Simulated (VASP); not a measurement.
Set up this calculation in VASP 6.6.1, as the native input.

```yaml
Task: single point
Functional: PBEsol
Potentials_or_basis: VASP PAW PBE potentials, release 64 (Sc_sv, Ga_d, Cl)
Cutoff: 520 eV
k_mesh: 4 × 4 × 2
Occupations: fermi-dirac, width 0.05 eV
Spin: no spin polarisation
Dipole_correction: no
Further_INCAR_settings: ALGO = Normal; EDIFF = 1e-06; NBANDS = 43
```

The structure of ScGaCl6 lies in POSCAR:

```
ScGaCl6
1.0
    4.9683435641     -0.0003514901     -0.0014789719
    0.0004779964      3.6302387442     -0.0096053612
    0.0026166136      0.0281837041     12.0980267530
Sc Ga Cl
1 1 6
Direct
    0.1513232143     -0.0508205282     -0.0078980152
   -0.5378005178     -0.0509524842      0.4920139829
    0.6508034812      0.9492660976     -0.0078938240
    0.1729085477      0.4490562308      0.4919978027
    0.6650669904     -0.0511574864      0.3382223034
    0.6650699251     -0.0508063357      0.6458148915
    0.1503822975      0.4493846124      0.1314732990
    0.1503404315      0.4490817290      0.8527386391
```

These files were run (other wordings do the same):

INCAR

```
SYSTEM = ScGaCl6
ALGO = Normal
EDIFF = 1E-6
ENCUT = 520
GGA = PS
ISIF = 2
ISMEAR = -1
LASPH = .True.
LCHARG = .False.
LREAL = .False.
LWAVE = .False.
NBANDS = 43
NELM = 80
PREC = Accurate
SIGMA = 0.05
```

KPOINTS

```
k-points
0
Gamma
  4 4 2
  0 0 0
```

Potentials or basis: VASP PAW PBE potentials, release 64 (Sc_sv, Ga_d, Cl).

Launch:

```console
$ cat potpaw_PBE.64/Sc_sv/POTCAR potpaw_PBE.64/Ga_d/POTCAR potpaw_PBE.64/Cl/POTCAR > POTCAR
$ mpirun -np 1 vasp_std > vasp.out
```

It gave:

The pressure is 0.0 GPa, the largest force is 0.052 eV/Å and the band gap on the k mesh is 2.94 eV (least direct gap 3.04 eV).

Caveat: the k points lie up to 0.43 Å⁻¹ apart; the PAW data sets were made with another functional, which shifts forces and pressure a little.

It took 3.3 min on 1 thread of Intel(R) Xeon(R) 6975P-C (Granite Rapids) (shared host), peak memory 0.39 GiB.
